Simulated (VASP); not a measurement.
Here is a VASP 6.6.1 calculation.

INCAR

```
SYSTEM = LiH
PREC = Accurate
ENCUT = 650
EDIFF = 1E-6
ISMEAR = -1
SIGMA = 0.05
LREAL = .False.
LASPH = .True.
NELM = 200
ALGO = Normal
ISIF = 2
LWAVE = .False.
LCHARG = .False.
ISPIN = 2
MAGMOM = 0.5 0.5 0.5 0.5 0.5 0.5 0.5 0.5 0.5 0.5 0.5 0.5 0.5 0.5 0.5 0.5
LORBIT = 11
GGA = PS
NBANDS = 34
GGA_COMPAT = .False.
NELMDL = -8
```

Contents of KPOINTS:

```
regular mesh
0
Gamma
  4 4 1
  0 0 0
```

Contents of POSCAR:

```
LiH
1.0
    1.9899850000      1.9899850000      0.0000000000
   -1.9899850000      1.9899850000      0.0000000000
    0.0000000000      0.0000000000     26.9298920000
H Li
8 8
Direct
    0.5056470000      0.4993470000      0.2424570000
    0.4870500000      0.4953400000      0.3909010000
    0.5058110000      0.5023000000      0.5368750000
    0.4963790000      0.4937400000      0.6844890000
    0.9912310000      0.9960020000      0.3156480000
    0.0021630000      0.0058290000      0.4633470000
    0.0084250000      0.0018750000      0.6103400000
    0.9940130000      0.0084170000      0.7591080000
    0.0079810000      0.9981330000      0.2408560000
    0.9926750000      0.9916850000      0.3893830000
    0.9997010000      0.9914290000      0.5373150000
    0.9868290000      0.9995000000      0.6839070000
    0.5034540000      0.5093070000      0.3155920000
    0.4872480000      0.4870360000      0.4626400000
    0.4956220000      0.5007420000      0.6102930000
    0.5018730000      0.5181680000      0.7590720000
```

Potentials or basis: VASP PAW PBE potentials, release 64 (H, Li_sv).

Run with:

```console
$ cat potpaw_PBE.64/H/POTCAR potpaw_PBE.64/Li_sv/POTCAR > POTCAR
$ mpirun -np 1 vasp_std > vasp.out
```

**Question.** Predict the band gap on the k mesh.

**Answer.** 1.90 eV (least direct gap 2.37 eV).

**Question.** Predict the net moment.

**Answer.** 0.00 μB per cell.

Forces on the atoms (eV/Å):
```
H   -0.004 -0.007 -0.171
H    0.024  0.031 -0.167
H    0.001 -0.043  0.015
H   -0.043  0.027  0.024
H    0.011  0.058 -0.054
H    0.013 -0.085 -0.030
H   -0.030 -0.049  0.023
H    0.007  0.024  0.055
Li  -0.026 -0.005  0.253
Li  -0.024  0.021  0.074
Li  -0.030  0.031 -0.068
Li   0.035  0.054  0.102
Li   0.023 -0.085  0.002
Li  -0.001  0.092  0.105
Li   0.029  0.012  0.022
Li   0.015 -0.075 -0.184
```

Caveat: the k points lie up to 0.56 Å⁻¹ apart; there is no dipole correction, which matters where the two faces differ; the PAW data sets were made with another functional, which shifts forces and pressure a little.

Run time: the PBEsol single point behind this (16 atoms in its input) took 6.5 min of wall time on one MPI rank of Intel Xeon Platinum 8259CL (Skylake/Cascade Lake). The host was shared, so the time is rough.
